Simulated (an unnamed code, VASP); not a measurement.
MgO: VASP beside the unnamed code

The input INCAR:

```
ALGO = Normal
EDIFF = 1E-6
ENCUT = 520
ISIF = 2
ISMEAR = 0
LASPH = True
LCHARG = False
LREAL = False
LWAVE = False
NBANDS = 36
NELM = 80
PREC = Accurate
SIGMA = 0.05
```

KPOINTS

```
k-points
0
Gamma
  4 4 4
```

Contents of POSCAR:

```
MgO
1.0
    5.5230736673      0.0000000000      0.0000000000
    0.0000000000      5.5230736673      0.0000000000
    0.0000000000      0.0000000000      5.5230736673
Mg O
6 6
Direct
    0.2500000000     -0.0157068425      0.5000000000
    0.0000000000      0.5157068425      0.2500000000
    0.5000000000      0.7500000000      0.0000000000
    0.7500000000     -0.0157068425      0.5000000000
    0.0000000000      0.5157068425      0.7500000000
    0.5000000000      0.2500000000      0.0000000000
    0.2500000000      0.5049282547      0.0000000000
    0.5000000000     -0.0049282547      0.2500000000
    0.0000000000      0.7500000000      0.5000000000
    0.7500000000      0.5049282547      0.0000000000
    0.5000000000     -0.0049282547      0.7500000000
    0.0000000000      0.2500000000      0.5000000000
```

Input for the unnamed code:

```yaml
crystal:
  lattice:
    - [5.5230736673, 0.0, 0.0]
    - [0.0, 5.5230736673, 0.0]
    - [0.0, 0.0, 5.5230736673]
  atoms:
    - { symbol: Mg, position: [0.25, -0.0157068425, 0.5] }
    - { symbol: Mg, position: [0.0, 0.5157068425, 0.25] }
    - { symbol: Mg, position: [0.5, 0.75, 0.0] }
    - { symbol: Mg, position: [0.75, -0.0157068425, 0.5] }
    - { symbol: Mg, position: [0.0, 0.5157068425, 0.75] }
    - { symbol: Mg, position: [0.5, 0.25, 0.0] }
    - { symbol: O, position: [0.25, 0.5049282547, 0.0] }
    - { symbol: O, position: [0.5, -0.0049282547, 0.25] }
    - { symbol: O, position: [0.0, 0.75, 0.5] }
    - { symbol: O, position: [0.75, 0.5049282547, 0.0] }
    - { symbol: O, position: [0.5, -0.0049282547, 0.75] }
    - { symbol: O, position: [0.0, 0.25, 0.5] }
basis:
  ecutwfc: 520.0
kpoints:
  mp_grid: { grid: [4, 4, 4] }
hamiltonian:
  xc: lda
  pseudopotentials: { kind: paw, paw: { folder: soft_1 } }
scf:
  occupations: { method: gaussian, width: 0.05 }
output:
  forces: true
  stress: true
  eigenvalues: true
```

Change from the starting cell: mode 14 frozen in at -0.072 Å and mode 24 at -0.029 Å (largest displacements).

Alike in both runs: task single point; functional LDA; k mesh 4 × 4 × 4; occupations gaussian, width 0.05 eV; no spin polarisation.

|  | VASP | unnamed code |
| --- | --- | --- |
| version | VASP 6.6.1 | unnamed code |
| potentials or method | VASP PAW LDA potentials, release 64 (Mg, O), cutoff 520 eV | scalar-relativistic, plane waves, PAW |
| valence electrons in the cell | 48 | 96 |

The unnamed code gave:

- gap on the k mesh at the Fermi level (eV): 2.79
- least direct gap on the mesh (eV): 2.80
- pressure (GPa): 0.3
- traceless stress, the component that is largest in VASP (GPa): -0.07
- rms of the force components (eV/Å): 0.417

Question: Estimate VASP's values.

Answer: gap on the k mesh at the Fermi level (eV): 2.78; least direct gap on the mesh (eV): 2.79; pressure (GPa): -0.4; traceless stress, the component that is largest in VASP (GPa): -0.07; rms of the force components (eV/Å): 0.427.

LDA's correlation is that of Perdew and Zunger in VASP and of Perdew and Wang (1992) in the unnamed code. Atom by atom the forces differ by 0.010 eV/Å (rms over components). VASP's potentials hold 48 valence electrons a cell and the unnamed code's 96, so a difference there can come from the potentials and not from the codes.

How long it took:

|  | VASP | unnamed code |
| --- | --- | --- |
| wall time | not given | 5.9 s |
| run on | 1 core | 4 threads |
| processor | Intel Xeon 8259CL | Arm Neoverse V1 |
| launch command | `mpirun -np 1 vasp_std > vasp.out` | `dft run input.yaml --threads 4 --pin off --max-ram 8192MiB --backend cpu --events-out ev --progress --plain --runs-dir out` |

Each time is that of a single run on a host shared with other jobs, which can slow it. A run may also have computed things that aren't shown. The unnamed code was a development build.
